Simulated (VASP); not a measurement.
# Si2W (I4/mmm) in VASP: notebook

Si2W is run at these levels: PBEsol; tasks: single point, relaxation of shape and atoms at fixed volume.

Program: VASP 6.6.1. These are calculated values, not measurements. Logs are shortened: lines on timing, memory, paths and dates and some standing lists are left out, and cuts for length are marked.

**1. The cell of the first run**

The structure is tetragonal, space group I4/mmm (No. 139). Conventional cell: a = 3.269 Å, b = 3.269 Å, c = 7.949 Å, α = 90.00°, β = 90.00°, γ = 90.00°. Si (site symmetry 4mm) has 9 Si at 2.61 to 3.27 Å and 5 W at 2.66 to 2.67 Å within 3.4 Å. W (site symmetry 4/mmm) has 10 Si at 2.66 to 2.67 Å and 4 W at 3.27 Å within 3.5 Å.

**2. Single point, PBEsol (14.16 Å³/atom)**

Contents of INCAR:

```
PREC = Accurate ; ENCUT = 520
EDIFF = 1E-7 ; ISMEAR = 0
SIGMA = 0.1 ; LREAL = False
LASPH = True ; NELM = 100
ALGO = Normal ; ISIF = 2
LWAVE = False ; LCHARG = True
GGA = PS ; LELF = True
LVHAR = True ; NBANDS = 18
```

Contents of KPOINTS:

```
Automatic mesh
0
Gamma
  18 18 18
```

Contents of POSCAR:

```
Si2W
1.0
   -1.6347202080      1.6347202080      3.9747192696
    1.6347202080     -1.6347202080      3.9747192696
    1.6347202080      1.6347202080     -3.9747192696
Si W
2 1
Direct
    0.3355316518      0.3355316518      0.0000000000
    0.6644683482      0.6644683482      0.0000000000
    0.0000000000      0.0000000000      0.0000000000
```

Potentials or basis: VASP PAW PBE potentials, release 64 (Si, W_sv).

The run is started by

```bash
cat potpaw_PBE.64/Si/POTCAR potpaw_PBE.64/W_sv/POTCAR > POTCAR
mpirun -np 1 vasp_std > vasp.out
```

OUTCAR:

```text
PREC = Accurate
   ENCUT = 520
   EDIFF = 1E-7
   ISMEAR = 0
   LREAL = False
   LASPH = True
   NELM = 100
   ISIF = 2
   GGA = PS

 ion  position               nearest neighbor table
   1  0.336  0.336  0.000-   2 2.61   3 2.66   3 2.66   3 2.66   3 2.66   3 2.67   2 2.68   2 2.68
                             2 2.68   2 2.68
   2  0.664  0.664  0.000-   1 2.61   3 2.66   3 2.66   3 2.66   3 2.66   3 2.67   1 2.68   1 2.68
                             1 2.68   1 2.68
   3  0.000  0.000  0.000-   2 2.66   2 2.66   2 2.66   1 2.66   2 2.66   1 2.66   1 2.66   1 2.66
                             1 2.67   2 2.67

  LATTYP: Found a body centered tetragonal cell.
 ALAT       =     3.2694404160
 C/A-ratio  =     2.4314370436

  Lattice vectors:

 A1 = (  -1.6347202080,   1.6347202080,   3.9747192696)
 A2 = (   1.6347202080,  -1.6347202080,   3.9747192696)
 A3 = (   1.6347202080,   1.6347202080,  -3.9747192696)

Analysis of symmetry for initial positions (statically):
=====================================================================
 Subroutine PRICEL returns:
 Original cell was already a primitive cell.

 Routine SETGRP: Setting up the symmetry group for a
 body centered tetragonal supercell.

 Subroutine GETGRP returns: Found 16 space group operations
 (whereof 16 operations were pure point group operations)
 out of a pool of 16 trial point group operations.

The static configuration has the point symmetry D_4h.

Analysis of symmetry for dynamics (positions and initial velocities):
=====================================================================
 Subroutine PRICEL returns:
 Original cell was already a primitive cell.

 Routine SETGRP: Setting up the symmetry group for a
 body centered tetragonal supercell.

 Subroutine GETGRP returns: Found 16 space group operations
 (whereof 16 operations were pure point group operations)
 out of a pool of 16 trial point group operations.

The dynamic configuration has the point symmetry D_4h.

 Subroutine INISYM returns: Found 16 space group operations
 (whereof 16 operations are pure point group operations),
 and found     1 'primitive' translations

----------------------------------------------------------------------------------------

                                     Primitive cell

  volume of cell :      42.4867

  direct lattice vectors                    reciprocal lattice vectors
    -1.634720208  1.634720208  3.974719270     0.000000000  0.305862739  0.125795048
     1.634720208 -1.634720208  3.974719270     0.305862739  0.000000000  0.125795048
[... 90 lines left out ...]
   NSW    =      0    number of steps for IOM
   IBRION =     -1    ionic relax: 0-MD 1-quasi-New 2-CG
   NFREE  =      0    steps in history (QN), initial steepest desc. (CG)
   ISIF   =      2    stress and relaxation
   ISYM   =      2    0-nonsym 1-usesym 2-fastsym
   POTIM  = 0.5000    time-step for ionic-motion
   TEBEG  =    0.0;   TEEND  =   0.0 temperature during run
   PSTRESS=    0.0 pullay stress
   NELECT =      22.0000    total number of electrons
   NUPDOWN=      -1.0000    fix difference up-down
   EMIN   =  10.00;   EMAX   =-10.00  energy-range for DOS
   EFERMI =   0.00;   METHOD = LEGACY
   ISMEAR =     0;   SIGMA  =   0.10  broadening in eV -4-tet -1-fermi 0-gaus
   EFERMI_NEDOS =   21; number of points for ismear=-14 and -15
   IALGO  =     38    algorithm
   IMIX   =      4    mixing-type and parameters
     AMIX     =   0.40;   BMIX     =  1.00
     AMIX_MAG =   1.60;   BMIX_MAG =  1.00
  volume/ion in A,a.u.               =      14.16        95.57
  Fermi-wavevector in a.u.,A,eV,Ry     =   1.314613  2.484259 23.513692  1.728208
  Thomas-Fermi vector in A             =   2.444854
   LORBIT       =      0    0 simple, 1 ext, 2 COOP (PROOUT), +10 PAW based schemes
   GGA     = PS    functional components
   LHFCALC =     F    Hartree Fock is set to
   AEXX    =    0.0000 exact exchange contribution
   IVDW    =     0    specifies the selected vdW correction
   LEPSILON=     F    determine dielectric tensor
   LRPA    =     F    only Hartree local field effects (RPA)
 non-spin polarized calculation
 Gauss-broadening in eV      SIGMA  =   0.10
  energy-cutoff  :      520.00
  volume of cell :       42.49
 maximum number of plane-waves:      1162
 NGX is ok and might be reduce to    36

 number of electron      22.0000001 magnetization

 Free energy of the ion-electron system (eV)
  ---------------------------------------------------
  ext. energy  EPLUGINS =         0.00000000
  ---------------------------------------------------
  free energy    TOTEN  =       -26.55176204 eV

  energy without entropy =      -26.55077257  energy(sigma->0) =      -26.55126731

 E-fermi :  11.1435     XC(G=0): -12.3718

 val. band max:       11.1404192098   @ k =  -0.3889   0.5000   0.3333
 cond. band min:      11.1530580670   @ k =  -0.4444  -0.4444   0.2778
 fundamental gap:      0.0126388572
 Fermi energy:        11.1435258152

 k-point     1 :       0.0000    0.0000    0.0000
  band No.  band energies     occupation
      1     -62.7576      2.00000
      2     -26.9795      2.00000
      3     -26.9795      2.00000
      4     -26.9694      2.00000
      5      -2.4918      2.00000
      6       4.6021      2.00000
[... 481 lines left out ...]
      5      -1.6215      2.00000
      6       4.6499      2.00000
[... 10 lines left out ...]
     17      17.1109      0.00000
     18      19.1592      0.00000

 [... further k-points ...]

------------------------ aborting loop because EDIFF is reached ----------------------------------------

  FORCE on cell =-STRESS in cart. coord.  units (eV):
  Direction    XX          YY          ZZ          XY          YZ          ZX
  --------------------------------------------------------------------------------------
  -------------------------------------------------------------------------------------
  Total       -3.0725294     -3.0725294     -3.0956760      0.0000000     -0.0000000      0.0000000
  in kB     -115.8652806   -115.8652806   -116.7381381      0.0000000     -0.0000000      0.0000000
  external PRESSURE =    -116.1562331 kB  Pullay stress =       0.0000000 kB

 VOLUME and BASIS-vectors are now :
 -----------------------------------------------------------------------------
  energy-cutoff  :      520.00
  volume of cell :       42.49
      direct lattice vectors                 reciprocal lattice vectors
    -1.634720208  1.634720208  3.974719270     0.000000000  0.305862739  0.125795048
     1.634720208 -1.634720208  3.974719270     0.305862739  0.000000000  0.125795048
     1.634720208  1.634720208 -3.974719270     0.305862739  0.305862739  0.000000000

 POSITION                                       TOTAL-FORCE (eV/Angst)
 -----------------------------------------------------------------------------------
      0.00000      0.00000      2.66729        -0.000000     -0.000000     -0.006937
      0.00000      0.00000      5.28215         0.000000      0.000000      0.006937
      0.00000      0.00000      0.00000        -0.000000     -0.000000      0.000000
 -----------------------------------------------------------------------------------
    total drift:                               -0.000000     -0.000000      0.000000

  FREE ENERGIE OF THE ION-ELECTRON SYSTEM (eV)
  ---------------------------------------------------
  free  energy   TOTEN  =       -26.5517620397 eV

  energy  without entropy=      -26.5507725750  energy(sigma->0) =      -26.55126731
```

OSZICAR:

```text
N       E                     dE             d eps       ncg     rms          rms(c)
DAV:   1     0.127653634928E+03    0.12765E+03   -0.10828E+04 17288   0.122E+03
DAV:   2    -0.229405603356E+02   -0.15059E+03   -0.14695E+03 19774   0.318E+02
DAV:   3    -0.274474016806E+02   -0.45068E+01   -0.44443E+01 21622   0.493E+01
DAV:   4    -0.274890336188E+02   -0.41632E-01   -0.41551E-01 20658   0.496E+00
DAV:   5    -0.274894818261E+02   -0.44821E-03   -0.44818E-03 20618   0.555E-01    0.236E+01
DAV:   6    -0.266815166854E+02    0.80797E+00   -0.38607E+00 18516   0.135E+01    0.773E+00
DAV:   7    -0.265820415359E+02    0.99475E-01   -0.31168E-01 18444   0.304E+00    0.441E+00
DAV:   8    -0.265525015145E+02    0.29540E-01   -0.60432E-02 19544   0.183E+00    0.319E-01
DAV:   9    -0.265519330477E+02    0.56847E-03   -0.12794E-03 20028   0.284E-01    0.196E-01
DAV:  10    -0.265517702818E+02    0.16277E-03   -0.32169E-04 20628   0.155E-01    0.401E-02
DAV:  11    -0.265517624965E+02    0.77853E-05   -0.44096E-05 19686   0.486E-02    0.194E-02
DAV:  12    -0.265517626486E+02   -0.15215E-06   -0.21802E-06 20362   0.931E-03    0.481E-03
DAV:  13    -0.265517620947E+02    0.55390E-06   -0.46369E-07 18554   0.584E-03    0.848E-04
DAV:  14    -0.265517620397E+02    0.54994E-07   -0.16003E-08  9638   0.118E-03
   1 F= -.26551762E+02 E0= -.26551267E+02  d E =-.989465E-03
```

stdout:

```text
POSCAR found type information on POSCAR SiW
 POSCAR found :  2 types and       3 ions
 scaLAPACK will be used
 -----------------------------------------------------------------------------
|                                                                             |
|                                                                             |
|     You enforced a specific xc type in the INCAR file but a different       |
|     I HOPE YOU KNOW WHAT YOU ARE DOING!                                     |
|                                                                             |
 -----------------------------------------------------------------------------

 LDA part: xc-table for (Slater+PW92), standard interpolation
 POSCAR, INCAR and KPOINTS ok, starting setup
 FFT: planning ... GRIDC
 FFT: planning ... GRID_SOFT
 FFT: planning ... GRID
 WAVECAR not read
 entering main loop
```

It took 3.2 min on 1 thread of Intel Xeon 6975P-C (Granite Rapids), shared host; peak memory 0.47 GiB.

What came out:

| Quantity | Value |
| --- | --- |
| Free energy | -26.5518 eV |
| Pressure | -11.6 GPa |
| Largest force | 0.007 eV/Å |
| Band gap on the k mesh | zero (bands 11 and 12 overlap by 1.16 eV) |

Forces on the atoms (eV/Å):
```
Si   0.000  0.000 -0.007
Si   0.000  0.000  0.007
W    0.000  0.000  0.000
```

Caveat: the cell stands under tension; the PAW data sets were made with another functional, which shifts forces and pressure a little; spin-orbit coupling is left out, which moves the levels of the heavy elements.

**3. Relaxation of shape and atoms at fixed volume, PBEsol (12.56 Å³/atom)**

This run uses another cell than the first one, of 12.56 Å³/atom.

Contents of INCAR:

```
PREC     = Accurate       # precision mode
ENCUT    = 600            # plane-wave cutoff, eV
EDIFF    = 1E-6           # SCF threshold, eV
ISMEAR   = 0              # smearing method
SIGMA    = 0.1            # smearing width, eV
LREAL    = F              # projectors in reciprocal space
LASPH    = T              # aspherical terms in the spheres
NELM     = 80             # most SCF steps
ALGO     = Normal         # electronic algorithm
ISIF     = 4              # what is computed and relaxed
LWAVE    = F              # write WAVECAR
LCHARG   = F              # write CHGCAR
GGA      = PS             # functional
IBRION   = 2              # ionic algorithm
NSW      = 50             # ionic steps
EDIFFG   = -0.01          # ionic threshold
```

KPOINTS is that of step 2.

Contents of POSCAR:

```
Si2W
1.0
   -1.5673577182      1.5673577182      3.8342379161
    1.5673577182     -1.5673577182      3.8342379161
    1.5673577182      1.5673577182     -3.8342379161
Si W
2 1
Direct
    0.3340895993      0.3340895993      0.0000000000
    0.6659104007      0.6659104007      0.0000000000
    0.0000000000      0.0000000000      0.0000000000
```

Potentials or basis: VASP PAW PBE potentials, release 64 (Si, W_sv).

The run is started by

```bash
cat potpaw_PBE.64/Si/POTCAR potpaw_PBE.64/W_sv/POTCAR > POTCAR
mpirun -np 1 vasp_std > vasp.out
```

OUTCAR:

```text
PREC = Accurate
   ENCUT = 600
   EDIFF = 1E-6
   ISMEAR = 0
   LREAL = F
   LASPH = T
   NELM = 80
   ISIF = 4
   GGA = PS
   IBRION = 2
   NSW = 50
   EDIFFG = -0.01

 ion  position               nearest neighbor table
   1  0.334  0.334  0.000-   2 2.54   3 2.56   3 2.56   3 2.56   3 2.56   3 2.56   2 2.56   2 2.56
                             2 2.56   2 2.56
   2  0.666  0.666  0.000-   1 2.54   3 2.56   3 2.56   3 2.56   3 2.56   3 2.56   1 2.56   1 2.56
                             1 2.56   1 2.56
   3  0.000  0.000  0.000-   2 2.56   2 2.56   1 2.56   2 2.56   1 2.56   1 2.56   2 2.56   1 2.56
                             1 2.56   2 2.56

  LATTYP: Found a body centered tetragonal cell.
 ALAT       =     3.1347154364
 C/A-ratio  =     2.4463068460

  Lattice vectors:

 A1 = (  -1.5673577182,   1.5673577182,   3.8342379161)
 A2 = (   1.5673577182,  -1.5673577182,   3.8342379161)
 A3 = (   1.5673577182,   1.5673577182,  -3.8342379161)

Analysis of symmetry for initial positions (statically):
=====================================================================
 Subroutine PRICEL returns:
 Original cell was already a primitive cell.

 Routine SETGRP: Setting up the symmetry group for a
 body centered tetragonal supercell.

 Subroutine GETGRP returns: Found 16 space group operations
 (whereof 16 operations were pure point group operations)
 out of a pool of 16 trial point group operations.
[... 278 lines left out ...]

 Free energy of the ion-electron system (eV)
  ---------------------------------------------------
  ext. energy  EPLUGINS =         0.00000000
  ---------------------------------------------------
  free energy    TOTEN  =       -26.51782438 eV

  energy without entropy =      -26.51683788  energy(sigma->0) =      -26.51733113

 E-fermi :  12.9104     XC(G=0): -12.9467

 val. band max:       12.8716345190   @ k =  -0.3889  -0.3889   0.3333
 cond. band min:      12.9197504088   @ k =  -0.4444   0.5000   0.2778
 fundamental gap:      0.0481158898
 Fermi energy:        12.9103756301

 k-point     1 :       0.0000    0.0000    0.0000
  band No.  band energies     occupation
      1     -60.7423      2.00000
      2     -25.0952      2.00000
      3     -25.0144      2.00000
      4     -25.0144      2.00000
      5      -1.7813      2.00000
      6       5.5829      2.00000
      7       9.1993      2.00000
      8       9.2082      2.00000
      9       9.8637      2.00000
     10       9.8637      2.00000
     11      13.6369      0.00000
     12      15.5092      0.00000
     13      16.1316      0.00000
     14      16.3121      0.00000
[... 401 lines left out ...]
      2     -25.1369      2.00000
      3     -25.0839      2.00000
      4     -25.0119      2.00000
      5      -0.8104      2.00000
      6       5.8364      2.00000
      7       7.1870      2.00000
      8       9.0353      2.00000
      9       9.8457      2.00000
     10      10.6566      2.00000
     11      11.4287      2.00000
     12      14.7820      0.00000
     13      15.5447      0.00000
     14      17.5151      0.00000
     15      17.7784      0.00000

 [... further k-points ...]

------------------------ aborting loop because EDIFF is reached ----------------------------------------

  FORCE on cell =-STRESS in cart. coord.  units (eV):
  Direction    XX          YY          ZZ          XY          YZ          ZX
  --------------------------------------------------------------------------------------
  -------------------------------------------------------------------------------------
  Total        3.9570882      3.9570882      3.9888837      0.0000000      0.0000000      0.0000000
  in kB      168.2716707    168.2716707    169.6237497      0.0000000      0.0000000      0.0000000
  external PRESSURE =     168.7223637 kB  Pullay stress =       0.0000000 kB
[... 18 lines left out ...]
  FREE ENERGIE OF THE ION-ELECTRON SYSTEM (eV)
  ---------------------------------------------------
  free  energy   TOTEN  =       -26.5178243781 eV

  energy  without entropy=      -26.5168378824  energy(sigma->0) =      -26.51733113

 reached required accuracy - stopping structural energy minimisation
```

Run time: 4.9 min. Hardware: 1 thread of Intel Xeon 6975P-C (Granite Rapids), shared host; peak memory 0.48 GiB.

What came out:

* Free energy: -26.5178 eV
* Energy gained by relaxing: 0.2 meV/atom
* Ionic steps: 4
* Pressure after relaxing: 16.9 GPa
* Largest force after relaxing: 0.009 eV/Å
* Band gap on the k mesh: zero (bands 11 and 12 overlap by 1.47 eV)

Forces in eV/Å, atoms in the order of the input:
```
Si   0.000  0.000  0.009
Si   0.000  0.000 -0.009
W    0.000  0.000  0.000
```

The path:
```csv
step,energy change (eV),largest force (eV/Å),pressure (GPa),volume (Å³)
1,0.0000,0.0990,17.00,37.68
2,-0.0004,0.0165,16.81,37.68
3,-0.0005,0.0183,16.88,37.68
4,-0.0006,0.0092,16.87,37.68
```

Final structure:
```yaml
crystal:
  lattice:
    - [-1.56641, 1.56641, 3.83888]
    - [1.56641, -1.56641, 3.83888]
    - [1.56641, 1.56641, -3.83888]
  atoms:
    - { symbol: Si, position: [0.33352, 0.33352, 0.00000] }
    - { symbol: Si, position: [0.66648, 0.66648, 0.00000] }
    - { symbol: W, position: [0.00000, 0.00000, 0.00000] }
```

Caveat: the PAW data sets were made with another functional, which shifts forces and pressure a little; spin-orbit coupling is left out, which moves the levels of the heavy elements.

**4. Single point, PBEsol**

This run uses another cell than the first one, of 13.36 Å³/atom.

Contents of INCAR:

```
SYSTEM = Si2W
  PREC = Accurate
  ENCUT = 520
  EDIFF = 1E-7
  ISMEAR = 0
  SIGMA = 0.1
  LREAL = .FALSE.
  LASPH = .TRUE.
  NELM = 100
  ALGO = Normal
  ISIF = 2
  LWAVE = .FALSE.
  LCHARG = .FALSE.
  GGA = PS
  NBANDS = 18
```

Contents of KPOINTS:

```
Automatic mesh
0
G
  18 18 18
  0 0 0
```

Contents of POSCAR:

```
Si2W
1.0
   -1.6013316192      1.6013316192      3.9079370145
    1.6013316192     -1.6013316192      3.9079370145
    1.6013316192      1.6013316192     -3.9079370145
Si W
2 1
Direct
    0.3345757460      0.3345757460      0.0000000000
    0.6654242540      0.6654242540      0.0000000000
    0.0000000000      0.0000000000      0.0000000000
```

The run is started by

```bash
cat potpaw_PBE.64/Si/POTCAR potpaw_PBE.64/W_sv/POTCAR > POTCAR
mpirun -np 1 vasp_std > vasp.out
```

Run time: 7.2 min. Hardware: 1 thread of Intel Xeon 8481C, shared host; peak memory 0.46 GiB.

Results (log left out):

```
Free energy            : -26.6407 eV
Pressure               : 0.3 GPa
Largest force          : 0.014 eV/Å
Band gap on the k mesh : zero (bands 11 and 12 overlap by 1.30 eV)
```

Forces on the atoms (eV/Å):
```
Si   0.000  0.000 -0.014
Si   0.000  0.000  0.014
W    0.000  0.000  0.000
```

Levels at points of the mesh, in eV from the Fermi level:
| k point | band 8 | band 9 | band 10 | band 11 | band 12 | band 13 | band 14 | band 15 |
| --- | --- | --- | --- | --- | --- | --- | --- | --- |
| (0.00, 0.00, 0.00) | -3.40 | -2.86 | -2.86 | 0.63 | 2.82 | 2.87 | 3.13 | 3.13 |
| (0.50, 0.00, 0.00) | -4.88 | -2.81 | -2.81 | -0.45 | 2.73 | 2.82 | 3.96 | 4.48 |
| (0.50, 0.50, 0.00) | -5.47 | -5.05 | -3.30 | -1.75 | 2.83 | 3.00 | 3.16 | 3.91 |
| (0.50, 0.50, 0.50) | -2.62 | -0.82 | -0.82 | -0.51 | -0.51 | 0.81 | 4.53 | 4.99 |

Caveat: the PAW data sets were made with another functional, which shifts forces and pressure a little; spin-orbit coupling is left out, which moves the levels of the heavy elements.

**5. Summary**

```csv
task,cell,cutoff (eV),gap on the mesh (eV),pressure (GPa),largest force (eV/Å)
single point,"a = 4.598 Å, angles 138.3, 138.3, 60.4°, 3 atoms, atomic positions A",520,none,-11.6,0.01
relaxation of shape and atoms at fixed volume,"relaxed from a = 4.429 Å, angles 138.5, 138.5, 60.1°, 3 atoms, atomic positions B",600,none,16.9,0.01
single point,"a = 4.517 Å, angles 138.5, 138.5, 60.2°, 3 atoms, atomic positions C",520,none,0.3,0.01
```

Alike in all rows: level PBEsol; potentials or basis VASP PAW PBE potentials, release 64 (Si, W_sv); no spin polarisation; k mesh 18 × 18 × 18; smearing gaussian 0.1 eV.

Caveats: the PAW data sets were made with another functional, which shifts forces and pressure a little; spin-orbit coupling is left out, which moves the levels of the heavy elements; the cell stands under tension (at least some runs).

Absolute energies hang on the potentials; compare differences alone.

The gap in the log of VASP goes by the Fermi energy; the results here count the filled bands.